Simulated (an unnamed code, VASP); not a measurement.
**Co in VASP and in the unnamed code**

Contents of INCAR:

```
SYSTEM = Co
ALGO     = Normal         ! electronic algorithm
EDIFF    = 1E-6           ! SCF threshold, eV
ENCUT    = 520            ! plane-wave cutoff, eV
GGA      = PE             ! functional
GGA_COMPAT= .FALSE.      
ISIF     = 2              ! what is computed and relaxed
ISMEAR   = -1             ! smearing method
ISPIN    = 2              ! spin polarisation
LASPH    = .TRUE.         ! aspherical terms in the spheres
LCHARG   = .TRUE.         ! write CHGCAR
LELF     = .TRUE.         ! ELF
LMAXMIX  = 4              ! l up to which the mixer works
LORBIT   = 11             ! projections on sites
LREAL    = .FALSE.        ! projectors in reciprocal space
LVHAR    = .TRUE.       
LWAVE    = .FALSE.        ! write WAVECAR
MAGMOM   = 3.3            ! initial moments
NBANDS   = 14             ! bands
NELM     = 200            ! most SCF steps
PREC     = Accurate       ! precision mode
SIGMA    = 0.1            ! smearing width, eV
```

File KPOINTS:

```
k-points
0
G
  1 1 1
  0 0 0
```

The input POSCAR:

```
Co
1.0
    8.5000000000      0.0000000000      0.0000000000
    0.0000000000      8.5000000000      0.0000000000
    0.0000000000      0.0000000000      8.5000000000
Co
1
Direct
    0.0000000000      0.0000000000      0.0000000000
```

Input for the unnamed code:

```yaml
crystal:
  lattice:
    - [8.5, 0, 0]
    - [0, 8.5, 0]
    - [0, 0, 8.5]
  atoms:
    - { symbol: Co, position: [0, 0, 0] }
kpoints:
  mp_grid: { grid: [1, 1, 1], shift: [0, 0, 0] }
hamiltonian:
  xc: pbe
  pseudopotentials: { kind: nc }
scf:
  occupations: { method: fermi_dirac }
magnetization:
  spin_polarized: true
```

Alike in both runs: task single point; functional PBE; k mesh 1 × 1 × 1; collinear spin.

|  | VASP | unnamed code |
| --- | --- | --- |
| version | VASP 6.6.1 | unnamed-code development build |
| potentials or method | VASP PAW PBE potentials, release 64 (Co) | scalar-relativistic |
| plane-wave cutoff (eV) | 520 | 1306 |
| occupations | fermi-dirac, width 0.1 eV | fermi-dirac |

The unnamed code gave:

```
net moment per atom (μB)                                      : 3.00
size of the moment on the site where the two differ most (μB) : 3.00
```

Problem. Estimate VASP's values.

Solution. net moment per atom (μB): 3.00; size of the moment on the site where the two differ most (μB): 2.48.

Site moments also hang on the region over which each program counts them. The unnamed code's warnings: reached outside group, stability check not made.
